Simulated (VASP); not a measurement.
# NbCd3 (Pm-3m) in VASP: notebook, part 2 of 2

VASP 6.6.1. The steps go on from the part before.

## (3) Single point, LDA (18.53 Å³/atom)

This run uses another cell than the first one, of 18.53 Å³/atom.

File INCAR:

```
PREC = Accurate
ENCUT = 520
EDIFF = 1E-7
ISMEAR = -1
SIGMA = 0.08
LREAL = False
LASPH = True
NELM = 60
ALGO = Normal
ISIF = 2
LWAVE = False
LCHARG = False
GGA = CA
NBANDS = 32
```

File KPOINTS:

```
regular mesh
0
Gamma
  9 9 9
```

File POSCAR:

```
NbCd3
1.0
    4.2009029047      0.0000000000      0.0000000000
    0.0000000000      4.2009029047      0.0000000000
    0.0000000000      0.0000000000      4.2009029047
Nb Cd
1 3
Direct
    0.0000000000      0.0000000000      0.0000000000
    0.0000000000      0.5000000000      0.5000000000
    0.5000000000      0.0000000000      0.5000000000
    0.5000000000      0.5000000000      0.0000000000
```

Potentials or basis: VASP PAW LDA potentials, release 64 (Nb_sv, Cd).

Launch:

```bash
> cat potpaw_LDA.64/Nb_sv/POTCAR potpaw_LDA.64/Cd/POTCAR > POTCAR
> mpirun -np 1 vasp_std > vasp.out
```

OUTCAR:

```text
PREC = Accurate
   ENCUT = 520
   EDIFF = 1E-7
   ISMEAR = -1
   LREAL = False
   LASPH = True
   NELM = 60
   ISIF = 2
   GGA = CA

 ion  position               nearest neighbor table
   1  0.000  0.000  0.000-   2 2.97   3 2.97   4 2.97   2 2.97   3 2.97   2 2.97   4 2.97   2 2.97
                             3 2.97   4 2.97   3 2.97   4 2.97
   2  0.000  0.500  0.500-   1 2.97   3 2.97   4 2.97   1 2.97   4 2.97   1 2.97   3 2.97   1 2.97
                             3 2.97   4 2.97   4 2.97   3 2.97
   3  0.500  0.000  0.500-   1 2.97   2 2.97   4 2.97   1 2.97   4 2.97   2 2.97   4 2.97   4 2.97
                             1 2.97   2 2.97   1 2.97   2 2.97
   4  0.500  0.500  0.000-   1 2.97   2 2.97   3 2.97   2 2.97   3 2.97   1 2.97   3 2.97   3 2.97
                             1 2.97   2 2.97   2 2.97   1 2.97

  LATTYP: Found a simple cubic cell.
 ALAT       =     4.2009029047

  Lattice vectors:

 A1 = (   4.2009029047,   0.0000000000,   0.0000000000)
 A2 = (   0.0000000000,   4.2009029047,   0.0000000000)
 A3 = (   0.0000000000,   0.0000000000,   4.2009029047)

Analysis of symmetry for initial positions (statically):
=====================================================================
 Subroutine PRICEL returns:
 Original cell was already a primitive cell.

 Routine SETGRP: Setting up the symmetry group for a
 simple cubic supercell.

 Subroutine GETGRP returns: Found 48 space group operations
 (whereof 48 operations were pure point group operations)
 out of a pool of 48 trial point group operations.

The static configuration has the point symmetry O_h .

Analysis of symmetry for dynamics (positions and initial velocities):
=====================================================================
 Subroutine PRICEL returns:
 Original cell was already a primitive cell.

 Routine SETGRP: Setting up the symmetry group for a
 simple cubic supercell.

 Subroutine GETGRP returns: Found 48 space group operations
 (whereof 48 operations were pure point group operations)
 out of a pool of 48 trial point group operations.

The dynamic configuration has the point symmetry O_h .
[... 124 lines left out ...]
  volume/ion in A,a.u.               =      18.53       125.07
  Fermi-wavevector in a.u.,A,eV,Ry     =   1.426037  2.694820 27.668567  2.033582
  Thomas-Fermi vector in A             =   2.546357
   LORBIT       =      0    0 simple, 1 ext, 2 COOP (PROOUT), +10 PAW based schemes
   GGA     = CA    functional components
   LHFCALC =     F    Hartree Fock is set to
   AEXX    =    0.0000 exact exchange contribution
   IVDW    =     0    specifies the selected vdW correction
   LEPSILON=     F    determine dielectric tensor
   LRPA    =     F    only Hartree local field effects (RPA)
 non-spin polarized calculation
  energy-cutoff  :      520.00
  volume of cell :       74.14
 maximum number of plane-waves:      2016
 NGX is ok and might be reduce to    32

 number of electron      49.0000044 magnetization

 Free energy of the ion-electron system (eV)
  ---------------------------------------------------
  ext. energy  EPLUGINS =         0.00000000
  ---------------------------------------------------
  free energy    TOTEN  =       -15.50682145 eV

  energy without entropy =      -15.47453675  energy(sigma->0) =      -15.49067910

 E-fermi :   5.1429     XC(G=0): -12.3149

 val. band max:        5.1286553670   @ k =   0.1111   0.0000   0.0000
 cond. band min:       5.1773162328   @ k =   0.3333   0.3333   0.0000
 fundamental gap:      0.0486608658
 Fermi energy:         5.1428506259

 k-point     1 :       0.0000    0.0000    0.0000
  band No.  band energies     occupation
      1     -49.4191      2.00000
      2     -25.6468      2.00000
      3     -25.6468      2.00000
      4     -25.6468      2.00000
      5      -4.6039      2.00000
      6      -4.3615      2.00000
[... 829 lines left out ...]
     31      11.8274      0.00000
     32      12.7130      0.00000

 [... further k-points ...]

------------------------ aborting loop because EDIFF is reached ----------------------------------------

  FORCE on cell =-STRESS in cart. coord.  units (eV):
  Direction    XX          YY          ZZ          XY          YZ          ZX
  --------------------------------------------------------------------------------------
  -------------------------------------------------------------------------------------
  Total       -0.2349784     -0.2349784     -0.2349784      0.0000000      0.0000000     -0.0000000
  in kB       -5.0782094     -5.0782094     -5.0782094      0.0000000      0.0000000     -0.0000000
  external PRESSURE =      -5.0782094 kB  Pullay stress =       0.0000000 kB

 VOLUME and BASIS-vectors are now :
 -----------------------------------------------------------------------------
  energy-cutoff  :      520.00
  volume of cell :       74.14
      direct lattice vectors                 reciprocal lattice vectors
     4.200902905  0.000000000  0.000000000     0.238044064  0.000000000  0.000000000
     0.000000000  4.200902905  0.000000000     0.000000000  0.238044064  0.000000000
     0.000000000  0.000000000  4.200902905     0.000000000  0.000000000  0.238044064

 POSITION                                       TOTAL-FORCE (eV/Angst)
 -----------------------------------------------------------------------------------
      0.00000      0.00000      0.00000         0.000000      0.000000      0.000000
      0.00000      2.10045      2.10045         0.000000      0.000000      0.000000
      2.10045      0.00000      2.10045         0.000000      0.000000      0.000000
      2.10045      2.10045      0.00000         0.000000      0.000000      0.000000
 -----------------------------------------------------------------------------------
    total drift:                                0.000000     -0.000000     -0.000000

  FREE ENERGIE OF THE ION-ELECTRON SYSTEM (eV)
  ---------------------------------------------------
  free  energy   TOTEN  =       -15.5068214492 eV

  energy  without entropy=      -15.4745367496  energy(sigma->0) =      -15.49067910
```

OSZICAR:

```text
N       E                     dE             d eps       ncg     rms          rms(c)
DAV:   1     0.484563889873E+03    0.48456E+03   -0.25870E+04  2240   0.158E+03
DAV:   2     0.347266125803E+01   -0.48109E+03   -0.46520E+03  2512   0.509E+02
DAV:   3    -0.155730755334E+02   -0.19046E+02   -0.18508E+02  3224   0.101E+02
DAV:   4    -0.163726156930E+02   -0.79954E+00   -0.79632E+00  3272   0.165E+01
DAV:   5    -0.163883218746E+02   -0.15706E-01   -0.15700E-01  3152   0.203E+00    0.103E+01
DAV:   6    -0.156291533332E+02    0.75917E+00   -0.17989E+00  3056   0.121E+01    0.640E+00
DAV:   7    -0.155294178526E+02    0.99735E-01   -0.23829E-01  2792   0.355E+00    0.385E+00
DAV:   8    -0.155096380847E+02    0.19780E-01   -0.75410E-02  3032   0.233E+00    0.675E-01
DAV:   9    -0.155068880349E+02    0.27500E-02   -0.75496E-03  3128   0.707E-01    0.195E-01
DAV:  10    -0.155068214862E+02    0.66549E-04   -0.69956E-04  2768   0.197E-01    0.423E-02
DAV:  11    -0.155068212982E+02    0.18806E-06   -0.38997E-05  2864   0.540E-02    0.122E-02
DAV:  12    -0.155068214146E+02   -0.11639E-06   -0.41303E-06  3352   0.181E-02    0.721E-03
DAV:  13    -0.155068214492E+02   -0.34611E-07   -0.21265E-07  2288   0.372E-03
   1 F= -.15506821E+02 E0= -.15490679E+02  d E =-.322847E-01
```

stdout:

```text
POSCAR found type information on POSCAR NbCd
 POSCAR found :  2 types and       4 ions
 scaLAPACK will be used
 LDA part: xc-table for (Slater(with rela. corr.)+CA(PZ))
 , standard interpolation
 POSCAR, INCAR and KPOINTS ok, starting setup
 FFT: planning ... GRIDC
 FFT: planning ... GRID_SOFT
 FFT: planning ... GRID
 WAVECAR not read
 entering main loop
```

Run time: 69 s. Hardware: 1 thread of AMD EPYC 7R43 (Zen 3), shared host; peak memory 0.16 GiB.

What came out:

```yaml
Free_energy: -15.5068 eV
Pressure: -0.5 GPa
Band_gap_on_the_k_mesh: zero (an odd number of electrons rules out a gap without spin polarisation)
```

The gap in the log of VASP goes by the Fermi energy; the results here count the filled bands.